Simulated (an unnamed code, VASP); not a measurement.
**One calculation of BaTiO3, two programs**

Contents of POSCAR:

```
BaTiO3
1.0
    2.8368974874      1.6378835280      2.3209936158
   -2.8368974874      1.6378835280      2.3209936158
    0.0000000000     -3.2757670560      2.3209936158
Ba Ti O
1 1 3
Direct
    0.9999656897      0.9999656897      0.9999656897
    0.5077048750      0.5077048750      0.5077048750
    0.4742845318      0.4742845318      1.1517153589
    0.4922539385      0.9865215584      0.4922539385
    0.9865215584      0.4922539385      0.4922539385
```

The input INCAR.step1:

```
SYSTEM = BaTiO3
PREC = Accurate
ENCUT = 520
ISMEAR = 0
SIGMA = 0.05
LREAL = .FALSE.
LASPH = .TRUE.
NELM = 150
LMAXMIX = 4
LDAU = .TRUE.
LDAUTYPE = 2
LDAUL = -1 2 -1
LDAUU = 0 4 0
LDAUJ = 0 0 0
NBANDS = 28
GGA = PE
ALGO = Normal
EDIFF = 1E-4
LWAVE = .TRUE.
LCHARG = .FALSE.
```

INCAR.step2

```
SYSTEM = BaTiO3
PREC = Accurate
ENCUT = 520
EDIFF = 1E-6
ISMEAR = 0
SIGMA = 0.05
LREAL = .FALSE.
LASPH = .TRUE.
NELM = 150
ALGO = Normal
ISIF = 2
LWAVE = .FALSE.
LCHARG = .FALSE.
LMAXMIX = 4
LDAU = .TRUE.
LDAUTYPE = 2
LDAUL = -1 2 -1
LDAUU = 0 4 0
LDAUJ = 0 0 0
LDAUPRINT = 1
METAGGA = R2SCAN
LMIXTAU = .TRUE.
NBANDS = 28
ISTART = 1
```

The input KPOINTS:

```
regular mesh
0
G
  6 6 6
  0 0 0
```

Input for the unnamed code:

```yaml
crystal:
  lattice:
    - [2.8368974874, 1.637883528, 2.3209936158]
    - [-2.8368974874, 1.637883528, 2.3209936158]
    - [0.0, -3.275767056, 2.3209936158]
  atoms:
    - { symbol: Ba, position: [0.9999656897, 0.9999656897, 0.9999656897] }
    - { symbol: Ti, position: [0.507704875, 0.507704875, 0.507704875] }
    - { symbol: O, position: [0.4742845318, 0.4742845318, 1.1517153589] }
    - { symbol: O, position: [0.4922539385, 0.9865215584, 0.4922539385] }
    - { symbol: O, position: [0.9865215584, 0.4922539385, 0.4922539385] }
basis:
  ecutwfc: 500
kpoints:
  mp_grid: { grid: [6, 6, 6] }
hamiltonian:
  xc: r2scan
  hubbard: { sites: [{ species: Ti, l: d, u_eff: 4.0 }] }
scf:
  occupations: { method: gaussian, width: 0.05 }
output:
  forces: true
  stress: true
  eigenvalues: true
  write_density: true
  write_potential: true
  elf: true
  volumetric_format: npy
```

Alike in both runs: task single point; functional r2SCAN; k mesh 6 × 6 × 6; occupations gaussian, width 0.05 eV; no spin polarisation; Hubbard terms Ti d U = 4.0 eV.

|  | VASP | unnamed code |
| --- | --- | --- |
| version | VASP 6.6.1 | unnamed code |
| potentials or method | VASP PAW PBE potentials, release 64 (Ba_sv, Ti_sv, O) | scalar-relativistic, plane waves, PAW |
| plane-wave cutoff (eV) | 520 | 500 |
| valence electrons in the cell | 40 | 40 |

```csv
,VASP,unnamed code,unnamed code less VASP
gap on the k mesh at the Fermi level (eV),3.59,3.69,+0.100
least direct gap on the mesh (eV),4.10,4.18,+0.084
rms of the force components (eV/Å),7.414,6.132,-1.2821
```

VASP's potentials were made for PBE, not for r2SCAN. The programs project onto different local orbitals, so the same U acts differently, and such runs can settle in different states. Atom by atom the forces differ by 1.305 eV/Å (rms over components).

Spin-orbit coupling is off throughout.

Cost of the runs:

- unnamed code: 21 s of wall time on 2 threads of an Intel Xeon Platinum 8488C (Sapphire Rapids), started by `dft run input.yaml --threads 2 --pin off --max-ram 5120MiB --backend cpu --events-out ev --progress --plain --runs-dir out`.

Each run was timed once on a shared host, so it is rough. A run may also have computed things that aren't shown. The unnamed code was a development build.
